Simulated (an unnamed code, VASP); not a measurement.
# CdSe: VASP beside the unnamed code

```
CELL_PARAMETERS angstrom
0.00000 3.09841 3.09841
3.09841 0.00000 3.09841
3.09841 3.09841 0.00000
ATOMIC_POSITIONS crystal
Cd 0.00000 0.00000 0.00000
Se 0.25000 0.25000 0.25000
```

Alike in both runs: functional PBE; k mesh 10 × 10 × 10; occupations gaussian, width 0.02 eV; no spin polarisation.

The unnamed code relaxed the structure, and its values are those at the end. VASP's run is a single point on that final structure, the one shown.

|  | VASP | unnamed code |
| --- | --- | --- |
| version | VASP 6.6.1 | unnamed code |
| potentials or method | VASP PAW PBE potentials, release 64 (Cd, Se) | scalar-relativistic, plane waves, PAW |
| plane-wave cutoff (eV) | 500 | 420 |
| valence electrons in the cell | 18 | 36 |

The unnamed code gave:

```
gap on the k mesh at the Fermi level (eV) : 0.49
least direct gap on the mesh (eV)         : 0.49
pressure (GPa)                            : 0.0
```

Question: Estimate VASP's values.

Answer: gap on the k mesh at the Fermi level (eV): 0.49; least direct gap on the mesh (eV): 0.49; pressure (GPa): 0.2.

VASP's potentials hold 18 valence electrons a cell and the unnamed code's 36, so a difference there can come from the potentials and not from the codes.

Time and hardware:

|  | VASP | unnamed code |
| --- | --- | --- |
| wall time | not given | 6.1 s |
| run on | 1 core | 4 threads |
| processor | Intel Xeon 8481C | Arm Neoverse V2 |
| launch command | `mpirun -np 1 vasp_std > vasp.out` | `dft run input.yaml --threads 4 --pin off --max-ram 10240MiB --backend cpu --events-out ev --progress --plain --runs-dir out` |

Each run was timed once on a shared host, so it is rough. The unnamed code's time covers its whole relaxation, of 4 steps. The unnamed code was a development build.
